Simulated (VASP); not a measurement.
# Mg3CdTe4 (P-4m2) in VASP: single point with PBE

Aim: the single point of Mg3CdTe4 with PBE.

Everything below comes from runs of VASP 6.6.1. Logs are shortened: lines on timing, memory, paths and dates and some standing lists are left out, and cuts for length are marked.

## Step 1: The cell of the first run

Symmetry: P-4m2, No. 115, tetragonal system. Conventional cell: a = 4.632 Å, b = 4.632 Å, c = 13.019 Å, α = 90.00°, β = 90.00°, γ = 90.00°. Mg (site symmetry 2mm) has 4 Te at 2.82 Å within 3.7 Å. Mg (site symmetry -4m2) has 4 Te at 2.82 Å within 3.7 Å. Cd (site symmetry -4m2) has 4 Te at 2.86 Å within 3.8 Å. Te (site symmetry 2mm) has 4 Mg at 2.82 Å within 3.7 Å. Te (site symmetry 2mm) has 2 Mg at 2.82 Å and 2 Cd at 2.86 Å within 3.7 Å.

## Step 2: Single point, PBE

POSCAR

```
Mg3CdTe4
1.0
    4.6317990000      0.0000000000      0.0000000000
    0.0000000000      4.6317990000      0.0000000000
    0.0000000000      0.0000000000     13.0194981000
Mg Cd Te
3 1 4
Direct
    0.5000000000      0.5000000000      0.2521660000
    0.0000000000      0.0000000000      0.5000000000
    0.5000000000      0.5000000000      0.7478340000
    0.0000000000      0.0000000000      0.0000000000
    0.5000000000      0.0000000000      0.3760710000
    0.0000000000      0.5000000000      0.6239290000
    0.5000000000      0.0000000000      0.8709410000
    0.0000000000      0.5000000000      0.1290590000
```

INCAR.step1

```
SYSTEM = Mg3CdTe4
  PREC = Accurate
  ENCUT = 520
  EDIFF = 1E-6
  ISMEAR = 0
  SIGMA = 0.02
  LREAL = .FALSE.
  LASPH = .TRUE.
  NELM = 100
  ALGO = Normal
  ISIF = 2
  LWAVE = .FALSE.
  LCHARG = .TRUE.
  GGA = PE
  NBANDS = 31
```

KPOINTS.step1

```
regular mesh
0
G
  6 6 2
  0 0 0
```

INCAR.step2

```
SYSTEM = Mg3CdTe4
  PREC = Accurate
  ENCUT = 520
  EDIFF = 1E-6
  ISMEAR = -5
  SIGMA = 0.02
  LREAL = .FALSE.
  LASPH = .TRUE.
  NELM = 100
  ALGO = Normal
  ISIF = 2
  LWAVE = .FALSE.
  LCHARG = .FALSE.
  GGA = PE
  LORBIT = 11
  NEDOS = 1001
  ICHARG = 11
```

KPOINTS.step2

```
regular mesh
0
G
  9 9 3
  0 0 0
```

Potentials or basis: VASP PAW PBE potentials, release 64 (Mg, Cd, Te).

Launch:

```bash
$ cat potpaw_PBE.64/Mg/POTCAR potpaw_PBE.64/Cd/POTCAR potpaw_PBE.64/Te/POTCAR > POTCAR
$ cp INCAR.step1 INCAR
$ cp KPOINTS.step1 KPOINTS
$ mpirun -np 1 vasp_std > vasp.out
$ cp INCAR.step2 INCAR
$ cp KPOINTS.step2 KPOINTS
$ mpirun -np 1 vasp_std > vasp.out
```

OUTCAR:

```text
SYSTEM = Mg3CdTe4
   PREC = Accurate
   ENCUT = 520
   EDIFF = 1E-6
   ISMEAR = -5
   LREAL = .FALSE.
   LASPH = .TRUE.
   NELM = 100
   ISIF = 2
   GGA = PE
   LORBIT = 11
   ICHARG = 11

 ion  position               nearest neighbor table
   1  0.500  0.500  0.252-   8 2.82   8 2.82   5 2.82   5 2.82
   2  0.000  0.000  0.500-   5 2.82   6 2.82   6 2.82   5 2.82
   3  0.500  0.500  0.748-   7 2.82   7 2.82   6 2.82   6 2.82
   4  0.000  0.000  0.000-   7 2.86   8 2.86   8 2.86   7 2.86
   5  0.500  0.000  0.376-   1 2.82   1 2.82   2 2.82   2 2.82
   6  0.000  0.500  0.624-   3 2.82   3 2.82   2 2.82   2 2.82
   7  0.500  0.000  0.871-   3 2.82   3 2.82   4 2.86   4 2.86
   8  0.000  0.500  0.129-   1 2.82   1 2.82   4 2.86   4 2.86

  LATTYP: Found a simple tetragonal cell.
 ALAT       =     4.6317990000
 C/A-ratio  =     2.8108944494

  Lattice vectors:

 A1 = (   4.6317990000,   0.0000000000,   0.0000000000)
 A2 = (   0.0000000000,   4.6317990000,   0.0000000000)
 A3 = (   0.0000000000,   0.0000000000,  13.0194981000)

Analysis of symmetry for initial positions (statically):
=====================================================================
 Subroutine PRICEL returns:
 Original cell was already a primitive cell.

 Routine SETGRP: Setting up the symmetry group for a
 simple tetragonal supercell.

 Subroutine GETGRP returns: Found  8 space group operations
 (whereof  8 operations were pure point group operations)
 out of a pool of 16 trial point group operations.

The static configuration has the point symmetry D_2d.

Analysis of symmetry for dynamics (positions and initial velocities):
=====================================================================
 Subroutine PRICEL returns:
 Original cell was already a primitive cell.

 Routine SETGRP: Setting up the symmetry group for a
 simple tetragonal supercell.

 Subroutine GETGRP returns: Found  8 space group operations
 (whereof  8 operations were pure point group operations)
 out of a pool of 16 trial point group operations.

The dynamic configuration has the point symmetry D_2d.

 Subroutine INISYM returns: Found  8 space group operations
 (whereof  8 operations are pure point group operations),
 and found     1 'primitive' translations

----------------------------------------------------------------------------------------

                                     Primitive cell

  volume of cell :     279.3146

  direct lattice vectors                    reciprocal lattice vectors
     4.631799000  0.000000000  0.000000000     0.215898833  0.000000000  0.000000000
     0.000000000  4.631799000  0.000000000     0.000000000  0.215898833  0.000000000
     0.000000000  0.000000000 13.019498100     0.000000000  0.000000000  0.076807876

  length of vectors
     4.631799000  4.631799000 13.019498100     0.215898833  0.215898833  0.076807876

  position of ions in fractional coordinates (direct lattice)
     0.500000000  0.500000000  0.252166000
     0.000000000  0.000000000  0.500000000
     0.500000000  0.500000000  0.747834000
     0.000000000  0.000000000  0.000000000
     0.500000000  0.000000000  0.376071000
     0.000000000  0.500000000  0.623929000
     0.500000000  0.000000000  0.870941000
     0.000000000  0.500000000  0.129059000

  ion indices of the primitive-cell ions
   primitive index   ion index
                 1           1
                 2           2
                 3           3
                 4           4
                 5           5
                 6           6
                 7           7
                 8           8

----------------------------------------------------------------------------------------

 KPOINTS: regular mesh

Automatic generation of k-mesh.
 Grid dimensions read from file:
 generate k-points for:    9    9    3

 Generating k-lattice:

  Cartesian coordinates                     Fractional coordinates (reciprocal lattice)
     0.023988759  0.000000000  0.000000000     0.111111111  0.000000000  0.000000000
     0.000000000  0.023988759  0.000000000     0.000000000  0.111111111  0.000000000
     0.000000000  0.000000000  0.025602625     0.000000000  0.000000000  0.333333333

  Length of vectors
     0.023988759  0.023988759  0.025602625

  Shift w.r.t. Gamma in fractional coordinates (k-lattice)
     0.000000000  0.000000000  0.000000000

 TETIRR: Found    352 inequivalent tetrahedra from     1458

 Subroutine IBZKPT returns following result:
 ===========================================

 Found     30 irreducible k-points:

 Following reciprocal coordinates:
            Coordinates               Weight
  0.000000  0.000000  0.000000      1.000000
  0.111111  0.000000  0.000000      4.000000
  0.222222  0.000000  0.000000      4.000000
  0.333333  0.000000  0.000000      4.000000
  0.444444  0.000000  0.000000      4.000000
  0.111111  0.111111  0.000000      4.000000
[... 16 lines left out ...]
  0.333333  0.111111  0.333333     16.000000
  0.444444  0.111111  0.333333     16.000000
 [... further k-points ...]
   k-points           NKPTS =     30   k-points in BZ     NKDIM =     30   number of bands    NBANDS=     26
   number of dos      NEDOS =   1001   number of ions     NIONS =      8
   total plane-waves  NPLWV = 127008
   dimension x,y,z NGX =    36 NGY =   36 NGZ =   98
   dimension x,y,z NGXF=    72 NGYF=   72 NGZF=  196
   ions per type =               3   1   4
   NGX,Y,Z   is equivalent  to a cutoff of  12.92, 12.92, 12.51 a.u.
   NGXF,Y,Z  is equivalent  to a cutoff of  25.84, 25.84, 25.03 a.u.
 SYSTEM =  Mg3CdTe4
   PREC   = accura    normal or accurate (medium, high low for compatibility)
   ISTART =      0    job   : 0-new  1-cont  2-samecut
   ICHARG =     11    charge: 1-file 2-atom 10-const
   ISPIN  =      1    spin polarized calculation?
   LNONCOLLINEAR =      F non collinear calculations
   LSORBIT =      F    spin-orbit coupling
   LASPH  =      T    aspherical Exc in radial PAW
   ENCUT  =  520.0 eV  38.22 Ry    6.18 a.u.   8.61  8.61 24.21*2*pi/ulx,y,z
   NELM   =    100;   NELMIN=  2; NELMDL=  0     # of ELM steps
   EDIFF  = 0.1E-05   stopping-criterion for ELM
   LREAL  =      F    real-space projection
   EDIFFG = 0.1E-04   stopping-criterion for IOM
   NSW    =      0    number of steps for IOM
   IBRION =     -1    ionic relax: 0-MD 1-quasi-New 2-CG
   NFREE  =      0    steps in history (QN), initial steepest desc. (CG)
   ISIF   =      2    stress and relaxation
   ISYM   =      2    0-nonsym 1-usesym 2-fastsym
   POTIM  = 0.5000    time-step for ionic-motion
   TEBEG  =    0.0;   TEEND  =   0.0 temperature during run
   PSTRESS=    0.0 pullay stress
   NELECT =      42.0000    total number of electrons
   NUPDOWN=      -1.0000    fix difference up-down
   EMIN   =  10.00;   EMAX   =-10.00  energy-range for DOS
   EFERMI =   0.00;   METHOD = LEGACY
   ISMEAR =    -5;   SIGMA  =   0.02  broadening in eV -4-tet -1-fermi 0-gaus
   EFERMI_NEDOS =   21; number of points for ismear=-14 and -15
   IALGO  =     38    algorithm
   IMIX   =      4    mixing-type and parameters
     AMIX     =   0.40;   BMIX     =  1.00
     AMIX_MAG =   1.60;   BMIX_MAG =  1.00
  volume/ion in A,a.u.               =      34.91       235.61
  Fermi-wavevector in a.u.,A,eV,Ry     =   0.870549  1.645100 10.311258  0.757856
  Thomas-Fermi vector in A             =   1.989530
   LORBIT       =     11    0 simple, 1 ext, 2 COOP (PROOUT), +10 PAW based schemes
   GGA     = PE    functional components
   LHFCALC =     F    Hartree Fock is set to
   AEXX    =    0.0000 exact exchange contribution
   IVDW    =     0    specifies the selected vdW correction
   LEPSILON=     F    determine dielectric tensor
   LRPA    =     F    only Hartree local field effects (RPA)
 non-spin polarized calculation
 Fermi weights with tetrahedron method with Bloechl corrections
  energy-cutoff  :      520.00
  volume of cell :      279.31
 maximum number of plane-waves:      7546
 NGX is ok and might be reduce to    36

 number of electron      41.9999999 magnetization

 Free energy of the ion-electron system (eV)
  ---------------------------------------------------
  ext. energy  EPLUGINS =         0.00000000
  ---------------------------------------------------
  free energy    TOTEN  =       -24.01135726 eV

  energy without entropy =      -24.01135726  energy(sigma->0) =      -24.01135726

 E-fermi :   1.7829     XC(G=0):  -7.9060

 val. band max:        1.7744959718   @ k =   0.0000   0.0000   0.0000
 cond. band min:       3.5475588037   @ k =   0.0000   0.0000   0.0000
 fundamental gap:      1.7730628319
 Fermi energy:         1.7828625936

 k-point     1 :       0.0000    0.0000    0.0000
  band No.  band energies     occupation
      1      -8.5589      2.00000
      2      -8.2977      2.00000
      3      -8.1988      2.00000
      4      -7.8468      2.00000
      5      -5.9065      2.00000
      6      -5.9065      2.00000
[... 18 lines left out ...]
     25       5.4312      0.00000
     26       5.5761      0.00000

 k-point     2 :       0.1111    0.0000    0.0000
  band No.  band energies     occupation
      1      -8.5253      2.00000
      2      -8.2793      2.00000
      3      -8.1781      2.00000
      4      -7.8447      2.00000
      5      -5.9056      2.00000
      6      -5.8964      2.00000
[... 18 lines left out ...]
     25       5.5044      0.00000
[... 608 lines left out ...]
     25       5.8072      0.00000
     26       6.5918      0.00000

 k-point    24 :       0.4444    0.1111    0.3333
  band No.  band energies     occupation
      1      -8.1899      2.00000
      2      -8.1373      2.00000
      3      -7.9606      2.00000
      4      -7.8950      2.00000
      5      -5.8934      2.00000
      6      -5.8018      2.00000
[... 18 lines left out ...]
     25       5.8615      0.00000
     26       6.5228      0.00000

 [... further k-points ...]
[... 5 lines left out ...]
  --------------------------------------------------------------------------------------
  -------------------------------------------------------------------------------------
  Total       -0.0380516     -0.0380516      0.0404498      0.0000000      0.0000000     -0.0000000
  in kB       -0.2182681     -0.2182681      0.2320245      0.0000000      0.0000000     -0.0000000
  external PRESSURE =      -0.0681706 kB  Pullay stress =       0.0000000 kB

 VOLUME and BASIS-vectors are now :
 -----------------------------------------------------------------------------
  energy-cutoff  :      520.00
  volume of cell :      279.31
      direct lattice vectors                 reciprocal lattice vectors
     4.631799000  0.000000000  0.000000000     0.215898833  0.000000000  0.000000000
     0.000000000  4.631799000  0.000000000     0.000000000  0.215898833  0.000000000
     0.000000000  0.000000000 13.019498100     0.000000000  0.000000000  0.076807876

 POSITION                                       TOTAL-FORCE (eV/Angst)
 -----------------------------------------------------------------------------------
      2.31590      2.31590      3.28307        -0.000000     -0.000000      0.000814
      0.00000      0.00000      6.50975        -0.000000     -0.000000      0.000000
      2.31590      2.31590      9.73642        -0.000000      0.000000     -0.000814
      0.00000      0.00000      0.00000         0.000000     -0.000000      0.000000
      2.31590      0.00000      4.89626        -0.000000     -0.000000      0.000112
      0.00000      2.31590      8.12324        -0.000000     -0.000000     -0.000112
      2.31590      0.00000     11.33921         0.000000     -0.000000     -0.017716
      0.00000      2.31590      1.68028        -0.000000     -0.000000      0.017716
 -----------------------------------------------------------------------------------
    total drift:                               -0.000000     -0.000000     -0.000000

  FREE ENERGIE OF THE ION-ELECTRON SYSTEM (eV)
  ---------------------------------------------------
  free  energy   TOTEN  =       -24.0113572646 eV

  energy  without entropy=      -24.0113572646  energy(sigma->0) =      -24.01135726

 total charge

# of ion       s       p       d       tot
------------------------------------------
    1        0.173   0.123   0.022   0.319
    2        0.172   0.123   0.022   0.317
    3        0.173   0.123   0.022   0.319
    4        0.458   0.285   9.534  10.277
    5        1.337   2.137   0.009   3.483
    6        1.337   2.137   0.009   3.483
    7        1.343   2.089   0.014   3.446
    8        1.343   2.089   0.014   3.446
--------------------------------------------------
tot          6.336   9.106   9.647  25.089
```

Wall time 2.4 min (1 thread of AMD EPYC 9R45 (Zen 5), shared host); peak memory 0.44 GiB.

Results:

```yaml
Valence_electrons_inside_the_program's_atomic_spheres: Mg 0.32; Cd 10.28; Te 3.48, 3.45 (each value once)
```

Caveat: spin-orbit coupling is left out, which moves the levels of the heavy elements.
